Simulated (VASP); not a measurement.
# SbSe2 (Fm-3m) in VASP: notebook

Runs on SbSe2. Level: PBE. Tasks: relaxation of cell and atoms.

All numbers are computed with VASP 6.6.1; they aren't measurements. Logs are shortened: lines on timing, memory, paths and dates and some standing lists are left out, and cuts for length are marked.

**1. The cell of the first run**

Symmetry: Fm-3m, No. 225, cubic system. Conventional cell: a = 6.659 Å, b = 6.659 Å, c = 6.659 Å, α = 90.00°, β = 90.00°, γ = 90.00°. Within 3.8 Å of Sb (site symmetry m-3m) lie 8 Se at 2.88 Å. Within 3.8 Å of Se (site symmetry -43m) lie 4 Sb at 2.88 Å and 6 Se at 3.33 Å.

The cell was generated, and may not be a known phase.

**2. Relaxation of cell and atoms, PBE**

The input, INCAR:

```
  PREC = Accurate
  ENCUT = 500
  EDIFF = 1E-7
  ISMEAR = 0
  SIGMA = 0.1
  LREAL = False
  LASPH = True
  NELM = 120
  ALGO = Normal
  ISIF = 3
  LWAVE = False
  LCHARG = False
  GGA = PE
  IBRION = 2
  NSW = 90
  EDIFFG = -0.04
  GGA_COMPAT = False
  NELMIN = 4
```

The input, KPOINTS:

```
Automatic mesh
0
Gamma
  4 4 4
```

The input, POSCAR:

```
SbSe2
1.0
    0.0000000000      3.3296466600      3.3296466600
    3.3296466600      0.0000000000      3.3296466600
    3.3296466600      3.3296466600      0.0000000000
Sb Se
1 2
Direct
    0.0000000000      0.0000000000      0.0000000000
    0.2500000000      0.2500000000      0.2500000000
    0.7500000000      0.7500000000      0.7500000000
```

Potentials or basis: VASP PAW PBE potentials, release 64 (Sb, Se).

Command:

```console
cat potpaw_PBE.64/Sb/POTCAR potpaw_PBE.64/Se/POTCAR > POTCAR
mpirun -np 1 vasp_std > vasp.out
```

OUTCAR:

```text
PREC = Accurate
   ENCUT = 500
   EDIFF = 1E-7
   ISMEAR = 0
   LREAL = False
   LASPH = True
   NELM = 120
   ISIF = 3
   GGA = PE
   IBRION = 2
   NSW = 90
   EDIFFG = -0.04
   NELMIN = 4

 ion  position               nearest neighbor table
   1  0.000  0.000  0.000-   3 2.88   3 2.88   3 2.88   2 2.88   3 2.88   2 2.88   2 2.88   2 2.88

   2  0.250  0.250  0.250-   1 2.88   1 2.88   1 2.88   1 2.88
   3  0.750  0.750  0.750-   1 2.88   1 2.88   1 2.88   1 2.88

  LATTYP: Found a face centered cubic cell.
 ALAT       =     6.6592933200

  Lattice vectors:

 A1 = (   0.0000000000,   3.3296466600,   3.3296466600)
 A2 = (   3.3296466600,   0.0000000000,   3.3296466600)
 A3 = (   3.3296466600,   3.3296466600,   0.0000000000)

Analysis of symmetry for initial positions (statically):
=====================================================================
 Subroutine PRICEL returns:
 Original cell was already a primitive cell.

 Routine SETGRP: Setting up the symmetry group for a
 face centered cubic supercell.

 Subroutine GETGRP returns: Found 48 space group operations
 (whereof 48 operations were pure point group operations)
 out of a pool of 48 trial point group operations.

The static configuration has the point symmetry O_h .

Analysis of symmetry for dynamics (positions and initial velocities):
=====================================================================
 Subroutine PRICEL returns:
 Original cell was already a primitive cell.

 Routine SETGRP: Setting up the symmetry group for a
 face centered cubic supercell.

 Subroutine GETGRP returns: Found 48 space group operations
 (whereof 48 operations were pure point group operations)
 out of a pool of 48 trial point group operations.

The dynamic configuration has the point symmetry O_h .

 Subroutine INISYM returns: Found 48 space group operations
 (whereof 48 operations are pure point group operations),
 and found     1 'primitive' translations

----------------------------------------------------------------------------------------

                                     Primitive cell

  volume of cell :      73.8286

  direct lattice vectors                    reciprocal lattice vectors
     0.000000000  3.329646660  3.329646660    -0.150166084  0.150166084  0.150166084
     3.329646660  0.000000000  3.329646660     0.150166084 -0.150166084  0.150166084
     3.329646660  3.329646660  0.000000000     0.150166084  0.150166084 -0.150166084

  length of vectors
     4.708831464  4.708831464  4.708831464     0.260095287  0.260095287  0.260095287

  position of ions in fractional coordinates (direct lattice)
     0.000000000  0.000000000  0.000000000
     0.250000000  0.250000000  0.250000000
     0.750000000  0.750000000  0.750000000

  ion indices of the primitive-cell ions
   primitive index   ion index
                 1           1
                 2           2
                 3           3

----------------------------------------------------------------------------------------

 KPOINTS: Automatic mesh

Automatic generation of k-mesh.
 Grid dimensions read from file:
 generate k-points for:    4    4    4

 Generating k-lattice:

  Cartesian coordinates                     Fractional coordinates (reciprocal lattice)
    -0.037541521  0.037541521  0.037541521     0.250000000  0.000000000  0.000000000
     0.037541521 -0.037541521  0.037541521     0.000000000  0.250000000  0.000000000
     0.037541521  0.037541521 -0.037541521     0.000000000  0.000000000  0.250000000

  Length of vectors
     0.065023822  0.065023822  0.065023822

  Shift w.r.t. Gamma in fractional coordinates (k-lattice)
     0.000000000  0.000000000  0.000000000

 Subroutine IBZKPT returns following result:
 ===========================================

 Found      8 irreducible k-points:

 Following reciprocal coordinates:
            Coordinates               Weight
  0.000000  0.000000  0.000000      1.000000
  0.250000  0.000000  0.000000      8.000000
  0.500000  0.000000  0.000000      4.000000
  0.250000  0.250000  0.000000      6.000000
  0.500000  0.250000  0.000000     24.000000
 -0.250000  0.250000  0.000000     12.000000
  0.500000  0.500000  0.000000      3.000000
 -0.250000  0.500000  0.250000      6.000000
   k-points           NKPTS =      8   k-points in BZ     NKDIM =      8   number of bands    NBANDS=     12
   number of dos      NEDOS =    301   number of ions     NIONS =      3
   total plane-waves  NPLWV =  46656
   dimension x,y,z NGX =    36 NGY =   36 NGZ =   36
   dimension x,y,z NGXF=    72 NGYF=   72 NGZF=   72
   ions per type =               1   2
   NGX,Y,Z   is equivalent  to a cutoff of  12.71, 12.71, 12.71 a.u.
   NGXF,Y,Z  is equivalent  to a cutoff of  25.42, 25.42, 25.42 a.u.
 SYSTEM =  unknown system
   PREC   = accura    normal or accurate (medium, high low for compatibility)
   ISTART =      0    job   : 0-new  1-cont  2-samecut
   ICHARG =      2    charge: 1-file 2-atom 10-const
   ISPIN  =      1    spin polarized calculation?
   LNONCOLLINEAR =      F non collinear calculations
   LSORBIT =      F    spin-orbit coupling
   LASPH  =      T    aspherical Exc in radial PAW
   ENCUT  =  500.0 eV  36.75 Ry    6.06 a.u.   8.59  8.59  8.59*2*pi/ulx,y,z
   NELM   =    120;   NELMIN=  4; NELMDL= -5     # of ELM steps
   EDIFF  = 0.1E-06   stopping-criterion for ELM
   LREAL  =      F    real-space projection
   EDIFFG = -.4E-01   stopping-criterion for IOM
   NSW    =     90    number of steps for IOM
   IBRION =      2    ionic relax: 0-MD 1-quasi-New 2-CG
   NFREE  =      1    steps in history (QN), initial steepest desc. (CG)
   ISIF   =      3    stress and relaxation
   ISYM   =      2    0-nonsym 1-usesym 2-fastsym
   POTIM  = 0.5000    time-step for ionic-motion
   TEBEG  =    0.0;   TEEND  =   0.0 temperature during run
   PSTRESS=    0.0 pullay stress
   NELECT =      17.0000    total number of electrons
   NUPDOWN=      -1.0000    fix difference up-down
   EMIN   =  10.00;   EMAX   =-10.00  energy-range for DOS
   EFERMI =   0.00;   METHOD = LEGACY
   ISMEAR =     0;   SIGMA  =   0.10  broadening in eV -4-tet -1-fermi 0-gaus
   EFERMI_NEDOS =   21; number of points for ismear=-14 and -15
   IALGO  =     38    algorithm
   IMIX   =      4    mixing-type and parameters
     AMIX     =   0.40;   BMIX     =  1.00
     AMIX_MAG =   1.60;   BMIX_MAG =  1.00
  volume/ion in A,a.u.               =      24.61       166.07
  Fermi-wavevector in a.u.,A,eV,Ry     =   1.003421  1.896190 13.699064  1.006853
  Thomas-Fermi vector in A             =   2.135971
   LORBIT       =      0    0 simple, 1 ext, 2 COOP (PROOUT), +10 PAW based schemes
   GGA     = PE    functional components
   LHFCALC =     F    Hartree Fock is set to
   AEXX    =    0.0000 exact exchange contribution
   IVDW    =     0    specifies the selected vdW correction
   LEPSILON=     F    determine dielectric tensor
   LRPA    =     F    only Hartree local field effects (RPA)
 conjugate gradient relaxation of ions
 non-spin polarized calculation
 Gauss-broadening in eV      SIGMA  =   0.10
  energy-cutoff  :      500.00
  volume of cell :       73.83
 maximum number of plane-waves:      1893
 NGX is ok and might be reduce to    36
   NGX = 17   NGY = 17   NGZ = 17

--------------------------------------- Ionic step        1  -------------------------------------------

 number of electron      16.9999997 magnetization

 Free energy of the ion-electron system (eV)
  ---------------------------------------------------
  ext. energy  EPLUGINS =         0.00000000
  ---------------------------------------------------
  free energy    TOTEN  =       -10.63347439 eV

  energy without entropy =      -10.61742623  energy(sigma->0) =      -10.62545031

 E-fermi :   5.3407     XC(G=0):  -9.7188

 val. band max:        5.3306384589   @ k =   0.2500   0.0000   0.0000
 cond. band min:       5.5770874641   @ k =   0.5000   0.5000   0.0000
 fundamental gap:      0.2464490052
 Fermi energy:         5.3406576941

 k-point     1 :       0.0000    0.0000    0.0000
  band No.  band energies     occupation
      1      -9.4340      2.00000
      2      -5.9065      2.00000
      3      -0.7299      2.00000
      4       2.1658      2.00000
      5       2.1658      2.00000
      6       2.1658      2.00000
      7       3.0272      2.00000
      8       3.0272      2.00000
      9       3.0272      2.00000
     10       6.7958      0.00000
     11       6.7958      0.00000
     12       6.7958      0.00000

 k-point     2 :       0.2500    0.0000    0.0000
  band No.  band energies     occupation
      1      -8.9613      2.00000
      2      -6.3714      2.00000
      3      -2.1608      2.00000
      4       1.6710      2.00000
      5       1.6710      2.00000
      6       1.8278      2.00000
      7       3.1819      2.00000
      8       3.1819      2.00000
      9       5.3306      1.11268
     10       7.3267      0.00000
     11       7.3267      0.00000
     12       7.4828      0.00000
[... 147 lines left out ...]
 POSITION                                       TOTAL-FORCE (eV/Angst)
 -----------------------------------------------------------------------------------
      3.50864      7.01727      3.50864         0.000000     -0.000000     -0.000000
      1.75432      1.75432      1.75432        -0.000000     -0.000000     -0.000000
      5.26295      5.26295      5.26295         0.000000      0.000000      0.000000
 -----------------------------------------------------------------------------------
    total drift:                                0.000000      0.000000      0.000000

  FREE ENERGIE OF THE ION-ELECTRON SYSTEM (eV)
  ---------------------------------------------------
  free  energy   TOTEN  =       -10.7719256346 eV

  energy  without entropy=      -10.7587160281  energy(sigma->0) =      -10.76532083

--------------------------------------- Ionic step        3  -------------------------------------------

 number of electron      17.0000000 magnetization

 Free energy of the ion-electron system (eV)
  ---------------------------------------------------
  ext. energy  EPLUGINS =         0.00000000
  ---------------------------------------------------
  free energy    TOTEN  =       -10.80590188 eV

  energy without entropy =      -10.79125686  energy(sigma->0) =      -10.79857937

 E-fermi :   4.1465     XC(G=0):  -9.2448

 val. band max:        4.1446200362   @ k =  -0.2500   0.2500   0.0000
 cond. band min:       4.3692042075   @ k =   0.5000   0.5000   0.0000
 fundamental gap:      0.2245841713
 Fermi energy:         4.1464983167

 k-point     1 :       0.0000    0.0000    0.0000
  band No.  band energies     occupation
      1      -9.8255      2.00000
      2      -7.0266      2.00000
      3      -2.3766      2.00000
      4       1.4329      2.00000
      5       1.4329      2.00000
      6       1.4329      2.00000
      7       2.1446      2.00000
      8       2.1446      2.00000
      9       2.1446      2.00000
     10       5.6665      0.00000
     11       5.6665      0.00000
     12       5.6665      0.00000

 k-point     2 :       0.2500    0.0000    0.0000
  band No.  band energies     occupation
      1      -9.4224      2.00000
      2      -7.3710      2.00000
      3      -3.4139      2.00000
      4       0.9742      2.00000
      5       0.9742      2.00000
      6       0.9883      2.00000
      7       2.3199      2.00000
      8       2.3199      2.00000
      9       4.0701      1.72020
     10       6.1472      0.00000
     11       6.1472      0.00000
     12       6.1531      0.00000
[... 110 lines left out ...]
 POSITION                                       TOTAL-FORCE (eV/Angst)
 -----------------------------------------------------------------------------------
      0.00000      0.00000      0.00000         0.000000      0.000000      0.000000
      1.72511      1.72511      1.72511        -0.000000     -0.000000     -0.000000
      5.17533      5.17533      5.17533         0.000000      0.000000      0.000000
 -----------------------------------------------------------------------------------
    total drift:                                0.000000      0.000000      0.000000

  FREE ENERGIE OF THE ION-ELECTRON SYSTEM (eV)
  ---------------------------------------------------
  free  energy   TOTEN  =       -10.8059018847 eV

  energy  without entropy=      -10.7912568563  energy(sigma->0) =      -10.79857937

 reached required accuracy - stopping structural energy minimisation
```

Run time: 60 s. Hardware: 1 thread of Intel Xeon 8481C, shared host; peak memory 0.21 GiB.

What came out:

```yaml
Free_energy: -10.8059 eV
Relaxed_volume: 27.38 Å³/atom
Relaxed_cell: a = 4.879 Å, b = 4.879 Å, c = 4.879 Å, α = 60.00°, β = 60.00°, γ = 60.00°
Space_group_after_relaxing_to_0.1_Å: Fm-3m (No. 225)
Energy_gained_by_relaxing: 57.5 meV/atom
Ionic_steps: 3
Pressure_after_relaxing: 0.0 GPa
Band_gap_on_the_k_mesh: zero (an odd number of electrons rules out a gap without spin polarisation)
```

The path:
```
step  energy change (eV)  largest force (eV/Å)  pressure (GPa)  volume (Å³)
   1              0.0000                0.0000            7.25        73.83
   2             -0.1385                0.0000           -2.47        86.39
   3             -0.1724                0.0000            0.01        82.14
```

Final structure:
```xyz
3
Lattice="0.0000 3.4502 3.4502 3.4502 0.0000 3.4502 3.4502 3.4502 0.0000" Properties=species:S:1:pos:R:3 pbc="T T T"
Sb    0.0000    0.0000    0.0000
Se    1.7251    1.7251    1.7251
Se    5.1753    5.1753    5.1753
```

Levels at points of the mesh, in eV from the Fermi level:
| k point | band 7 | band 8 | band 9 | band 10 | band 11 | band 12 |
| --- | --- | --- | --- | --- | --- | --- |
| (0.00, 0.00, 0.00) | -2.00 | -2.00 | -2.00 | 1.52 | 1.52 | 1.52 |
| (0.50, 0.00, 0.00) | -1.94 | -1.94 | 0.37 | 2.98 | 2.98 | 3.88 |
| (0.50, 0.50, 0.00) | 0.22 | 0.22 | 0.77 | 1.13 | 3.87 | 3.87 |

Caveat: the k points lie up to 0.39 Å⁻¹ apart in the final cell, too coarse for converged energies and pressures of a metal; spin-orbit coupling is left out, which moves the levels of the heavy elements; an odd number of electrons without spin polarisation forces a metal; a magnetic or distorted state may lie lower.

**3. Relaxation of cell and atoms, PBE**

This run uses another cell than the first one, of 27.58 Å³/atom.

The input, INCAR:

```
ALGO = Normal
EDIFF = 1E-7
EDIFFG = -0.01
ENCUT = 500
GGA = PE
GGA_COMPAT = F
IBRION = 2
ISIF = 3
ISMEAR = 0
LASPH = T
LCHARG = F
LREAL = F
LWAVE = F
NELM = 120
NELMIN = 4
NSW = 100
PREC = Accurate
SIGMA = 0.1
```

The input, KPOINTS:

```
k-points
0
Gamma
  12 12 12
```

The input, POSCAR:

```
SbSe2
1.0
    0.0000000000      3.4587571514      3.4587571514
    3.4587571514      0.0000000000      3.4587571514
    3.4587571514      3.4587571514      0.0000000000
Sb Se
1 2
Direct
    0.0000000000      0.0000000000      0.0000000000
    0.2500000000      0.2500000000      0.2500000000
    0.7500000000      0.7500000000      0.7500000000
```

Potentials or basis: VASP PAW PBE potentials, release 64 (Sb, Se).

Command:

```console
cat potpaw_PBE.64/Sb/POTCAR potpaw_PBE.64/Se/POTCAR > POTCAR
mpirun -np 1 vasp_std > vasp.out
```

Wall time 82 s (1 thread of Intel Xeon 8481C, shared host); peak memory 0.26 GiB.

Results (log left out):

```
Free energy                           : -10.8055 eV
Relaxed volume                        : 27.46 Å³/atom
Relaxed cell                          : a = 4.884 Å, b = 4.884 Å, c = 4.884 Å, α = 60.00°, β = 60.00°, γ = 60.00°
Space group after relaxing (to 0.1 Å) : Fm-3m (No. 225)
Energy gained by relaxing             : 0.1 meV/atom
Ionic steps                           : 3
Pressure after relaxing               : 0.0 GPa
Band gap on the k mesh                : zero (an odd number of electrons rules out a gap without spin polarisation)
```

The path:
```csv
step,energy change (eV),largest force (eV/Å),pressure (GPa),volume (Å³)
1,0.0000,0.0000,-0.23,82.75
2,-0.0002,0.0000,0.07,82.28
3,-0.0003,0.0000,0.00,82.39
```

Final structure:
```cif
data_structure
_symmetry_space_group_name_H-M 'P 1'
_symmetry_Int_Tables_number 1
_cell_length_a 4.8841
_cell_length_b 4.8841
_cell_length_c 4.8841
_cell_angle_alpha 60.000
_cell_angle_beta 60.000
_cell_angle_gamma 60.000
_cell_volume 82.39
loop_
_atom_site_label
_atom_site_type_symbol
_atom_site_fract_x
_atom_site_fract_y
_atom_site_fract_z
_atom_site_occupancy
Sb1 Sb 0.00000 0.00000 0.00000 1
Se1 Se 0.25000 0.25000 0.25000 1
Se2 Se 0.75000 0.75000 0.75000 1
```

Levels at points of the mesh, in eV from the Fermi level:
| k point | band 7 | band 8 | band 9 | band 10 | band 11 | band 12 |
| --- | --- | --- | --- | --- | --- | --- |
| (0.00, 0.00, 0.00) | -2.05 | -2.05 | -2.05 | 1.46 | 1.46 | 1.46 |
| (0.50, 0.00, 0.00) | -1.99 | -1.99 | 0.30 | 2.92 | 2.92 | 3.82 |
| (0.50, 0.50, 0.00) | 0.15 | 0.15 | 0.70 | 1.07 | 3.81 | 3.81 |

Caveat: spin-orbit coupling is left out, which moves the levels of the heavy elements; an odd number of electrons without spin polarisation forces a metal; a magnetic or distorted state may lie lower.

The gap in the log of VASP goes by the Fermi energy; the results here count the filled bands.